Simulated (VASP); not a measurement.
# TePb (Fm-3m) in VASP: further runs, part 2 of 2

VASP 6.6.1. Earlier steps stand in the parts before.

### 4 Single point, PBE (34.38 Å³/atom)

This run uses another cell than the first one, of 34.38 Å³/atom.

INCAR reads:

```
ALGO = Normal ; EDIFF = 1E-6
ENCUT = 500 ; GGA = PE
GGA_COMPAT = F ; ISIF = 2
ISMEAR = 0 ; LASPH = T
LCHARG = F ; LREAL = F
LWAVE = F ; NBANDS = 17
NELM = 120 ; PREC = Accurate
SIGMA = 0.02
```

KPOINTS reads:

```
k-points
0
Gamma
  8 8 8
```

POSCAR reads:

```
TePb
1.0
    0.0000000000      3.2515759784      3.2515759784
    3.2515759784      0.0000000000      3.2515759784
    3.2515759784      3.2515759784      0.0000000000
Te Pb
1 1
Direct
    0.5000000000      0.5000000000      0.5000000000
    0.0000000000      0.0000000000      0.0000000000
```

Potentials or basis: VASP PAW PBE potentials, release 64 (Te, Pb_d).

Launch:

```bash
cat potpaw_PBE.64/Te/POTCAR potpaw_PBE.64/Pb_d/POTCAR > POTCAR
mpirun -np 1 vasp_std > vasp.out
```

OUTCAR:

```text
EDIFF = 1E-6
   ENCUT = 500
   GGA = PE
   ISIF = 2
   ISMEAR = 0
   LASPH = T
   LREAL = F
   NELM = 120
   PREC = Accurate

 ion  position               nearest neighbor table
   1  0.500  0.500  0.500-   2 3.25   2 3.25   2 3.25   2 3.25   2 3.25   2 3.25
   2  0.000  0.000  0.000-   1 3.25   1 3.25   1 3.25   1 3.25   1 3.25   1 3.25

  LATTYP: Found a face centered cubic cell.
 ALAT       =     6.5031519568

  Lattice vectors:

 A1 = (   0.0000000000,   3.2515759784,   3.2515759784)
 A2 = (   3.2515759784,   0.0000000000,   3.2515759784)
 A3 = (   3.2515759784,   3.2515759784,   0.0000000000)

Analysis of symmetry for initial positions (statically):
=====================================================================
 Subroutine PRICEL returns:
 Original cell was already a primitive cell.

 Routine SETGRP: Setting up the symmetry group for a
 face centered cubic supercell.

 Subroutine GETGRP returns: Found 48 space group operations
 (whereof 48 operations were pure point group operations)
 out of a pool of 48 trial point group operations.

The static configuration has the point symmetry O_h .

Analysis of symmetry for dynamics (positions and initial velocities):
=====================================================================
 Subroutine PRICEL returns:
 Original cell was already a primitive cell.

 Routine SETGRP: Setting up the symmetry group for a
 face centered cubic supercell.

 Subroutine GETGRP returns: Found 48 space group operations
 (whereof 48 operations were pure point group operations)
 out of a pool of 48 trial point group operations.

The dynamic configuration has the point symmetry O_h .

 Subroutine INISYM returns: Found 48 space group operations
 (whereof 48 operations are pure point group operations),
 and found     1 'primitive' translations

----------------------------------------------------------------------------------------

                                     Primitive cell

  volume of cell :      68.7562

  direct lattice vectors                    reciprocal lattice vectors
     0.000000000  3.251575978  3.251575978    -0.153771587  0.153771587  0.153771587
     3.251575978  0.000000000  3.251575978     0.153771587 -0.153771587  0.153771587
     3.251575978  3.251575978  0.000000000     0.153771587  0.153771587 -0.153771587

  length of vectors
     4.598422848  4.598422848  4.598422848     0.266340202  0.266340202  0.266340202

  position of ions in fractional coordinates (direct lattice)
     0.500000000  0.500000000  0.500000000
     0.000000000  0.000000000  0.000000000

  ion indices of the primitive-cell ions
   primitive index   ion index
                 1           1
                 2           2

----------------------------------------------------------------------------------------

 KPOINTS: k-points

Automatic generation of k-mesh.
 Grid dimensions read from file:
 generate k-points for:    8    8    8

 Generating k-lattice:

  Cartesian coordinates                     Fractional coordinates (reciprocal lattice)
    -0.019221448  0.019221448  0.019221448     0.125000000  0.000000000  0.000000000
     0.019221448 -0.019221448  0.019221448     0.000000000  0.125000000  0.000000000
     0.019221448  0.019221448 -0.019221448     0.000000000  0.000000000  0.125000000

  Length of vectors
     0.033292525  0.033292525  0.033292525

  Shift w.r.t. Gamma in fractional coordinates (k-lattice)
     0.000000000  0.000000000  0.000000000

 Subroutine IBZKPT returns following result:
 ===========================================

 Found     29 irreducible k-points:

 Following reciprocal coordinates:
            Coordinates               Weight
  0.000000  0.000000  0.000000      1.000000
  0.125000  0.000000  0.000000      8.000000
  0.250000  0.000000  0.000000      8.000000
  0.375000  0.000000  0.000000      8.000000
  0.500000  0.000000  0.000000      4.000000
  0.125000  0.125000  0.000000      6.000000
[... 16 lines left out ...]
  0.500000  0.250000  0.125000     48.000000
 -0.375000  0.250000  0.125000     24.000000
 [... further k-points ...]
   k-points           NKPTS =     29   k-points in BZ     NKDIM =     29   number of bands    NBANDS=     17
   number of dos      NEDOS =    301   number of ions     NIONS =      2
   total plane-waves  NPLWV =  46656
   dimension x,y,z NGX =    36 NGY =   36 NGZ =   36
   dimension x,y,z NGXF=    72 NGYF=   72 NGZF=   72
   ions per type =               1   1
   NGX,Y,Z   is equivalent  to a cutoff of  13.02, 13.02, 13.02 a.u.
   NGXF,Y,Z  is equivalent  to a cutoff of  26.03, 26.03, 26.03 a.u.
 SYSTEM =  unknown system
   PREC   = accura    normal or accurate (medium, high low for compatibility)
   ISTART =      0    job   : 0-new  1-cont  2-samecut
   ICHARG =      2    charge: 1-file 2-atom 10-const
   ISPIN  =      1    spin polarized calculation?
   LNONCOLLINEAR =      F non collinear calculations
   LSORBIT =      F    spin-orbit coupling
   LASPH  =      T    aspherical Exc in radial PAW
   ENCUT  =  500.0 eV  36.75 Ry    6.06 a.u.   8.38  8.38  8.38*2*pi/ulx,y,z
   NELM   =    120;   NELMIN=  2; NELMDL= -5     # of ELM steps
   EDIFF  = 0.1E-05   stopping-criterion for ELM
   LREAL  =      F    real-space projection
   EDIFFG = 0.1E-04   stopping-criterion for IOM
   NSW    =      0    number of steps for IOM
   IBRION =     -1    ionic relax: 0-MD 1-quasi-New 2-CG
   NFREE  =      0    steps in history (QN), initial steepest desc. (CG)
   ISIF   =      2    stress and relaxation
   ISYM   =      2    0-nonsym 1-usesym 2-fastsym
   POTIM  = 0.5000    time-step for ionic-motion
   TEBEG  =    0.0;   TEEND  =   0.0 temperature during run
   PSTRESS=    0.0 pullay stress
   NELECT =      20.0000    total number of electrons
   NUPDOWN=      -1.0000    fix difference up-down
   EMIN   =  10.00;   EMAX   =-10.00  energy-range for DOS
   EFERMI =   0.00;   METHOD = LEGACY
   ISMEAR =     0;   SIGMA  =   0.02  broadening in eV -4-tet -1-fermi 0-gaus
   EFERMI_NEDOS =   21; number of points for ismear=-14 and -15
   IALGO  =     38    algorithm
   IMIX   =      4    mixing-type and parameters
     AMIX     =   0.40;   BMIX     =  1.00
     AMIX_MAG =   1.60;   BMIX_MAG =  1.00
  volume/ion in A,a.u.               =      34.38       231.99
  Fermi-wavevector in a.u.,A,eV,Ry     =   1.084712  2.049808 16.008603  1.176599
  Thomas-Fermi vector in A             =   2.220808
   LORBIT       =      0    0 simple, 1 ext, 2 COOP (PROOUT), +10 PAW based schemes
   GGA     = PE    functional components
   LHFCALC =     F    Hartree Fock is set to
   AEXX    =    0.0000 exact exchange contribution
   IVDW    =     0    specifies the selected vdW correction
   LEPSILON=     F    determine dielectric tensor
   LRPA    =     F    only Hartree local field effects (RPA)
 non-spin polarized calculation
 Gauss-broadening in eV      SIGMA  =   0.02
  energy-cutoff  :      500.00
  volume of cell :       68.76
 maximum number of plane-waves:      1807
 NGX is ok and might be reduce to    36

 number of electron      20.0000003 magnetization

 Free energy of the ion-electron system (eV)
  ---------------------------------------------------
  ext. energy  EPLUGINS =         0.00000000
  ---------------------------------------------------
  free energy    TOTEN  =        -7.51493263 eV

  energy without entropy =       -7.51493263  energy(sigma->0) =       -7.51493263

 E-fermi :   5.5477     XC(G=0):  -9.2148

 val. band max:        5.3775278028   @ k =   0.5000   0.0000   0.0000
 cond. band min:       6.1523060038   @ k =   0.5000   0.0000   0.0000
 fundamental gap:      0.7747782011
 Fermi energy:         5.5477374193

 k-point     1 :       0.0000    0.0000    0.0000
  band No.  band energies     occupation
      1     -11.3105      2.00000
      2     -11.3105      2.00000
      3     -11.3027      2.00000
      4     -11.3027      2.00000
      5     -11.3027      2.00000
      6      -6.4815      2.00000
[... 9 lines left out ...]
     16      11.2207      0.00000
     17      12.8152      0.00000
[... 441 lines left out ...]
 k-point    24 :      -0.3750    0.2500    0.1250
  band No.  band energies     occupation
      1     -11.3365      2.00000
      2     -11.3175      2.00000
      3     -11.2968      2.00000
      4     -11.2917      2.00000
      5     -11.2842      2.00000
      6      -4.9161      2.00000
[... 9 lines left out ...]
     16      15.1736      0.00000
     17      15.4705      0.00000

 [... further k-points ...]

------------------------ aborting loop because EDIFF is reached ----------------------------------------

  FORCE on cell =-STRESS in cart. coord.  units (eV):
  Direction    XX          YY          ZZ          XY          YZ          ZX
  --------------------------------------------------------------------------------------
  -------------------------------------------------------------------------------------
  Total        0.5152991      0.5152991      0.5152991      0.0000000      0.0000000     -0.0000000
  in kB       12.0076553     12.0076553     12.0076553      0.0000000      0.0000000     -0.0000000
  external PRESSURE =      12.0076553 kB  Pullay stress =       0.0000000 kB

 VOLUME and BASIS-vectors are now :
 -----------------------------------------------------------------------------
  energy-cutoff  :      500.00
  volume of cell :       68.76
      direct lattice vectors                 reciprocal lattice vectors
     0.000000000  3.251575978  3.251575978    -0.153771587  0.153771587  0.153771587
     3.251575978  0.000000000  3.251575978     0.153771587 -0.153771587  0.153771587
     3.251575978  3.251575978  0.000000000     0.153771587  0.153771587 -0.153771587

 POSITION                                       TOTAL-FORCE (eV/Angst)
 -----------------------------------------------------------------------------------
      3.25158      3.25158      3.25158         0.000000     -0.000000     -0.000000
      0.00000      0.00000      0.00000        -0.000000      0.000000      0.000000
 -----------------------------------------------------------------------------------
    total drift:                               -0.000000      0.000000      0.000000

  FREE ENERGIE OF THE ION-ELECTRON SYSTEM (eV)
  ---------------------------------------------------
  free  energy   TOTEN  =        -7.5149326336 eV

  energy  without entropy=       -7.5149326336  energy(sigma->0) =       -7.51493263
```

OSZICAR:

```text
N       E                     dE             d eps       ncg     rms          rms(c)
DAV:   1     0.150392126744E+03    0.15039E+03   -0.88791E+03   986   0.109E+03
DAV:   2     0.293941838514E+01   -0.14745E+03   -0.14327E+03  1029   0.287E+02
DAV:   3    -0.736440611108E+01   -0.10304E+02   -0.10253E+02  1289   0.842E+01
DAV:   4    -0.763546710444E+01   -0.27106E+00   -0.27093E+00  1315   0.155E+01
DAV:   5    -0.764468589694E+01   -0.92188E-02   -0.92186E-02  1397   0.246E+00    0.319E+00
DAV:   6    -0.751638657216E+01    0.12830E+00   -0.28453E-01  1423   0.364E+00    0.195E+00
DAV:   7    -0.751296160941E+01    0.34250E-02   -0.85906E-02  1238   0.140E+00    0.912E-01
DAV:   8    -0.751509363858E+01   -0.21320E-02   -0.10372E-02  1238   0.103E+00    0.163E-01
DAV:   9    -0.751488230287E+01    0.21134E-03   -0.15542E-03  1480   0.420E-01    0.728E-02
DAV:  10    -0.751492767966E+01   -0.45377E-04   -0.17273E-04  1170   0.970E-02    0.197E-02
DAV:  11    -0.751493272064E+01   -0.50410E-05   -0.41005E-05  1325   0.524E-02    0.153E-02
DAV:  12    -0.751493263363E+01    0.87005E-07   -0.24704E-06  1127   0.100E-02
   1 F= -.75149326E+01 E0= -.75149326E+01  d E =-.309059E-35
```

stdout:

```text
POSCAR found type information on POSCAR TePb
 POSCAR found :  2 types and       2 ions
 scaLAPACK will be used
 LDA part: xc-table for (Slater+PW92), standard interpolation
 POSCAR, INCAR and KPOINTS ok, starting setup
 FFT: planning ... GRIDC
 FFT: planning ... GRID_SOFT
 FFT: planning ... GRID
 WAVECAR not read
 entering main loop
```

Run time: 24 s. Hardware: 1 thread of Intel Xeon 8481C, shared host; peak memory 0.22 GiB.

What came out:

- Free energy: -7.5149 eV
- Pressure: 1.2 GPa
- Band gap on the k mesh: 0.77 eV

Caveat: spin-orbit coupling is left out, which moves the levels of the heavy elements.

### 5 The runs side by side

| cell | gap on the mesh (eV) | pressure (GPa) |
| --- | --- | --- |
| a = 4.691 Å, angles 60.0°, 2 atoms | 0.88 | -1.1 |
| a = 4.781 Å, angles 60.0°, 2 atoms | 0.96 | -2.8 |
| a = 4.598 Å, angles 60.0°, 2 atoms | 0.77 | 1.2 |

Alike in all rows: task single point; level PBE; potentials or basis VASP PAW PBE potentials, release 64 (Te, Pb_d); no spin polarisation; k mesh 8 × 8 × 8; cutoff (eV) 500; smearing gaussian 0.02 eV.

Caveats: spin-orbit coupling is left out, which moves the levels of the heavy elements.

Absolute energies hang on the potentials; compare differences alone.
